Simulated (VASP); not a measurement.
# Si in VASP: single point with PBE

Aim: the single point of Si with PBE.

Everything below comes from runs of VASP 6.6.1. Logs are shortened: lines on timing, memory, paths and dates and some standing lists are left out, and cuts for length are marked.

## 1. The cell of the first run

The cell holds a slab with vacuum, 1 atom: a = 4.326 Å, b = 4.326 Å, c = 29.988 Å, α = 90.00°, β = 90.00°, γ = 90.00°.

## 2. Single point, PBE, collinear spin

Contents of INCAR:

```
SYSTEM = Si
PREC     = Accurate       ! precision mode
ENCUT    = 400            ! plane-wave cutoff, eV
EDIFF    = 1E-6           ! SCF threshold, eV
ISMEAR   = 0              ! smearing method
SIGMA    = 0.05           ! smearing width, eV
LREAL    = .FALSE.        ! projectors in reciprocal space
LASPH    = .TRUE.         ! aspherical terms in the spheres
NELM     = 200            ! most SCF steps
ALGO     = Normal         ! electronic algorithm
ISIF     = 2              ! what is computed and relaxed
LWAVE    = .FALSE.        ! write WAVECAR
LCHARG   = .TRUE.         ! write CHGCAR
ISPIN    = 2              ! spin polarisation
MAGMOM   = 2              ! initial moments
LORBIT   = 11             ! projections on sites
LDIPOL   = .TRUE.       
IDIPOL   = 3            
DIPOL    = 0.5 0.5 0.674
GGA      = PE             ! functional
LELF     = .TRUE.         ! ELF
LVHAR    = .TRUE.       
LVACPOTAV= .TRUE.       
NBANDS   = 12             ! bands
GGA_COMPAT= .FALSE.      
NELMDL   = -8
```

Contents of KPOINTS:

```
Automatic mesh
0
G
  6 6 1
  0 0 0
```

Contents of POSCAR:

```
Si
1.0
    4.3260792900      0.0000000000      0.0000000000
    0.0000000000      4.3260792900      0.0000000000
    0.0000000000      0.0000000000     29.9875002500
Si
1
Direct
    0.5000000000      0.5000000000      0.6743233130
```

Potentials or basis: VASP PAW PBE potentials, release 64 (Si).

The run is started by

```sh
cat potpaw_PBE.64/Si/POTCAR > POTCAR
mpirun -np 1 vasp_std > vasp.out
```

OUTCAR:

```text
SYSTEM = Si
   PREC = Accurate
   ENCUT = 400
   EDIFF = 1E-6
   ISMEAR = 0
   LREAL = .FALSE.
   LASPH = .TRUE.
   NELM = 200
   ISIF = 2
   ISPIN = 2
   LORBIT = 11
   GGA = PE
   NELMDL = -8

 ion  position               nearest neighbor table
   1  0.500  0.500  0.674-

  LATTYP: Found a simple tetragonal cell.
 ALAT       =     4.3260792900
 C/A-ratio  =     6.9317962616

  Lattice vectors:

 A1 = (   4.3260792900,   0.0000000000,   0.0000000000)
 A2 = (   0.0000000000,   4.3260792900,   0.0000000000)
 A3 = (   0.0000000000,   0.0000000000,  29.9875002500)

Analysis of symmetry for initial positions (statically):
=====================================================================
 Subroutine PRICEL returns:
 Original cell was already a primitive cell.

 Routine SETGRP: Setting up the symmetry group for a
 simple tetragonal supercell.

 Subroutine GETGRP returns: Found 16 space group operations
 (whereof  8 operations were pure point group operations)
 out of a pool of 16 trial point group operations.

The static configuration has the point symmetry C_4v.
 The point group associated with its full space group is D_4h.

Analysis of symmetry for dynamics (positions and initial velocities):
=====================================================================
 Subroutine PRICEL returns:
 Original cell was already a primitive cell.

 Routine SETGRP: Setting up the symmetry group for a
 simple tetragonal supercell.

 Subroutine GETGRP returns: Found 16 space group operations
 (whereof  8 operations were pure point group operations)
 out of a pool of 16 trial point group operations.

The dynamic configuration has the point symmetry C_4v.
 The point group associated with its full space group is D_4h.

Analysis of structural, dynamic, and magnetic symmetry:
=====================================================================
 Subroutine PRICEL returns:
 Original cell was already a primitive cell.

 Routine SETGRP: Setting up the symmetry group for a
 simple tetragonal supercell.

 Subroutine GETGRP returns: Found 16 space group operations
 (whereof  8 operations were pure point group operations)
 out of a pool of 16 trial point group operations.

The overall configuration has the point symmetry C_4v.
 The point group associated with its full space group is D_4h.

 Subroutine INISYM returns: Found 16 space group operations
 (whereof  8 operations are pure point group operations),
 and found     1 'primitive' translations

----------------------------------------------------------------------------------------

                                     Primitive cell

  volume of cell :     561.2149

  direct lattice vectors                    reciprocal lattice vectors
     4.326079290  0.000000000  0.000000000     0.231156189  0.000000000  0.000000000
     0.000000000  4.326079290  0.000000000     0.000000000  0.231156189  0.000000000
     0.000000000  0.000000000 29.987500250     0.000000000  0.000000000  0.033347228

  length of vectors
     4.326079290  4.326079290 29.987500250     0.231156189  0.231156189  0.033347228

  position of ions in fractional coordinates (direct lattice)
     0.500000000  0.500000000  0.674323313

  ion indices of the primitive-cell ions
   primitive index   ion index
                 1           1

----------------------------------------------------------------------------------------

 KPOINTS: Automatic mesh

Automatic generation of k-mesh.
 Grid dimensions read from file:
 generate k-points for:    6    6    1

 Generating k-lattice:

  Cartesian coordinates                     Fractional coordinates (reciprocal lattice)
     0.038526031  0.000000000  0.000000000     0.166666667  0.000000000  0.000000000
     0.000000000  0.038526031  0.000000000     0.000000000  0.166666667  0.000000000
     0.000000000  0.000000000  0.033347228     0.000000000  0.000000000  1.000000000

  Length of vectors
     0.038526031  0.038526031  0.033347228

  Shift w.r.t. Gamma in fractional coordinates (k-lattice)
     0.000000000  0.000000000  0.000000000

 Subroutine IBZKPT returns following result:
 ===========================================

 Found     10 irreducible k-points:
[... 20 lines left out ...]
   NGXF,Y,Z  is equivalent  to a cutoff of  21.52, 21.52, 21.73 a.u.
 SYSTEM =  Si
   PREC   = accura    normal or accurate (medium, high low for compatibility)
   ISTART =      0    job   : 0-new  1-cont  2-samecut
   ICHARG =      2    charge: 1-file 2-atom 10-const
   ISPIN  =      2    spin polarized calculation?
   LNONCOLLINEAR =      F non collinear calculations
   LSORBIT =      F    spin-orbit coupling
   LASPH  =      T    aspherical Exc in radial PAW
   ENCUT  =  400.0 eV  29.40 Ry    5.42 a.u.   7.05  7.05 48.90*2*pi/ulx,y,z
   NELM   =    200;   NELMIN=  2; NELMDL= -8     # of ELM steps
   EDIFF  = 0.1E-05   stopping-criterion for ELM
   LREAL  =      F    real-space projection
   EDIFFG = 0.1E-04   stopping-criterion for IOM
   NSW    =      0    number of steps for IOM
   IBRION =     -1    ionic relax: 0-MD 1-quasi-New 2-CG
   NFREE  =      0    steps in history (QN), initial steepest desc. (CG)
   ISIF   =      2    stress and relaxation
   ISYM   =      2    0-nonsym 1-usesym 2-fastsym
   POTIM  = 0.5000    time-step for ionic-motion
   TEBEG  =    0.0;   TEEND  =   0.0 temperature during run
   PSTRESS=    0.0 pullay stress
   NELECT =       4.0000    total number of electrons
   NUPDOWN=      -1.0000    fix difference up-down
   EMIN   =  10.00;   EMAX   =-10.00  energy-range for DOS
   EFERMI =   0.00;   METHOD = LEGACY
   ISMEAR =     0;   SIGMA  =   0.05  broadening in eV -4-tet -1-fermi 0-gaus
   EFERMI_NEDOS =   21; number of points for ismear=-14 and -15
   IALGO  =     38    algorithm
   IMIX   =      4    mixing-type and parameters
     AMIX     =   0.40;   BMIX     =  1.00
     AMIX_MAG =   1.60;   BMIX_MAG =  1.00
  volume/ion in A,a.u.               =     561.21      3787.27
  Fermi-wavevector in a.u.,A,eV,Ry     =   0.315054  0.595366  1.350502  0.099259
  Thomas-Fermi vector in A             =   1.196869
   LORBIT       =     11    0 simple, 1 ext, 2 COOP (PROOUT), +10 PAW based schemes
   GGA     = PE    functional components
   LHFCALC =     F    Hartree Fock is set to
   AEXX    =    0.0000 exact exchange contribution
   IVDW    =     0    specifies the selected vdW correction
   LEPSILON=     F    determine dielectric tensor
   LRPA    =     F    only Hartree local field effects (RPA)
 spin polarized calculation
 Gauss-broadening in eV      SIGMA  =   0.05
  energy-cutoff  :      400.00
  volume of cell :      561.21
 maximum number of plane-waves:     10244
   NGX = 15   NGY = 15   NGZ = 97

 dipolmoment           0.000000      0.000000     -0.000006 electrons x Angstroem

 number of electron       4.0000001 magnetization       1.8697491

 dipolmoment           0.000000      0.000000      0.000000 electrons x Angstroem

 Free energy of the ion-electron system (eV)
  ---------------------------------------------------
  ext. energy  EPLUGINS =         0.00000000
  ---------------------------------------------------
  free energy    TOTEN  =        -1.35488496 eV

  energy without entropy =       -1.35200489  energy(sigma->0) =       -1.35344492

 E-fermi :  -4.2416     XC(G=0):  -0.9236

 val. band max:       -4.2515523415   @ k =   0.5000   0.3333   0.0000
 cond. band min:      -4.1972591852   @ k =   0.5000   0.1667   0.0000
 fundamental gap:      0.0542931563
 Fermi energy:        -4.2416210561

 spin component 1

 k-point     1 :       0.0000    0.0000    0.0000
  band No.  band energies     occupation
      1     -11.5984      1.00000
      2      -4.8919      1.00000
      3      -3.5384      0.00000
      4      -3.5384      0.00000
      5      -0.5305      0.00000
      6       0.1710      0.00000
      7       0.4672      0.00000
      8       0.7663      0.00000
      9       0.8295      0.00000
     10       1.2309      0.00000
     11       1.5286      0.00000
     12       1.7125      0.00000
[... 121 lines left out ...]
 k-point    10 :       0.5000    0.5000    0.0000
  band No.  band energies     occupation
      1     -10.9690      1.00000
      2      -5.0887      1.00000
      3      -5.0887      1.00000
      4      -4.1617      0.01191
      5       0.1611      0.00000
      6       1.6901      0.00000
      7       1.6901      0.00000
      8       2.8331      0.00000
      9       3.4322      0.00000
     10       3.7534      0.00000
     11       3.7534      0.00000
     12       4.0098      0.00000
 Fermi energy:        -4.2416210561

 spin component 2

 k-point     1 :       0.0000    0.0000    0.0000
  band No.  band energies     occupation
      1     -10.1306      1.00000
      2      -3.1630      0.00000
      3      -2.1807      0.00000
      4      -2.1807      0.00000
      5       0.1310      0.00000
      6       0.5341      0.00000
      7       0.5829      0.00000
      8       1.0757      0.00000
      9       1.0850      0.00000
     10       1.7604      0.00000
     11       1.9867      0.00000
     12       2.5089      0.00000
[... 121 lines left out ...]
 k-point    10 :       0.5000    0.5000    0.0000
  band No.  band energies     occupation
      1      -9.4398      1.00000
      2      -3.8056      0.00000
      3      -3.8056      0.00000
      4      -2.1939      0.00000
      5       0.8395      0.00000
      6       2.7556      0.00000
      7       2.7556      0.00000
      8       3.9199      0.00000
      9       3.9392      0.00000
     10       4.3530      0.00000
     11       4.3530      0.00000
     12       4.5407      0.00000

------------------------ aborting loop because EDIFF is reached ----------------------------------------

 vacuum level on the upper side and lower side of the slab       (xc-potential included)        -0.065        -0.061

  FORCE on cell =-STRESS in cart. coord.  units (eV):
  Direction    XX          YY          ZZ          XY          YZ          ZX
  --------------------------------------------------------------------------------------
  -------------------------------------------------------------------------------------
  Total       -1.2824522     -1.2824522     -0.0004351      0.0000000      0.0000000      0.0000000
  in kB       -3.6611923     -3.6611923     -0.0012421      0.0000000      0.0000000      0.0000000
  external PRESSURE =      -2.4412089 kB  Pullay stress =       0.0000000 kB

 VOLUME and BASIS-vectors are now :
 -----------------------------------------------------------------------------
  energy-cutoff  :      400.00
  volume of cell :      561.21
      direct lattice vectors                 reciprocal lattice vectors
     4.326079290  0.000000000  0.000000000     0.231156189  0.000000000  0.000000000
     0.000000000  4.326079290  0.000000000     0.000000000  0.231156189  0.000000000
     0.000000000  0.000000000 29.987500250     0.000000000  0.000000000  0.033347228

 POSITION                                       TOTAL-FORCE (eV/Angst)
 -----------------------------------------------------------------------------------
      2.16304      2.16304     20.22127         0.000000      0.000000      0.000000
 -----------------------------------------------------------------------------------
    total drift:                               -0.000000     -0.000000      0.000002

  FREE ENERGIE OF THE ION-ELECTRON SYSTEM (eV)
  ---------------------------------------------------
  free  energy   TOTEN  =        -1.3548849597 eV

  energy  without entropy=       -1.3520048867  energy(sigma->0) =       -1.35344492

 vacuum level on the upper side and lower side of the slab         0.456         0.456

 total charge

# of ion       s       p       d       tot
------------------------------------------
    1        0.949   0.540   0.000   1.489

 magnetization (x)

# of ion       s       p       d       tot
------------------------------------------
    1        0.007   0.510   0.000   0.517
```

Run time: 4.1 min. Hardware: 1 thread of Intel Xeon (Emerald Rapids), shared host; peak memory 0.53 GiB.

Results:

```
Free energy                                           : -1.3549 eV
Net moment                                            : 1.87 μB per cell
Site moments                                          : Si +0.52 μB
Valence electrons inside the program's atomic spheres : Si 1.49
Work function of the upper face                       : 4.70 eV
Work function of the lower face                       : 4.70 eV
```

Levels at points of the mesh, in eV from the Fermi level:
Spin up:
| k point | band 1 | band 2 | band 3 | band 4 | band 5 | band 6 | band 7 |
| --- | --- | --- | --- | --- | --- | --- | --- |
| (0.00, 0.00, 0.00) | -7.36 | -0.65 | 0.70 | 0.70 | 3.71 | 4.41 | 4.71 |
| (0.50, 0.00, 0.00) | -7.03 | -1.27 | -0.25 | 0.94 | 4.75 | 5.48 | 6.09 |
| (0.50, 0.50, 0.00) | -6.73 | -0.85 | -0.85 | 0.08 | 4.40 | 5.93 | 5.93 |
Spin down:
```csv
k point,band 1,band 2,band 3,band 4,band 5,band 6
"(0.00, 0.00, 0.00)",-5.89,1.08,2.06,2.06,4.37,4.78
"(0.50, 0.00, 0.00)",-5.53,-0.06,1.62,2.32,5.59,6.30
"(0.50, 0.50, 0.00)",-5.20,0.44,0.44,2.05,5.08,7.00
```
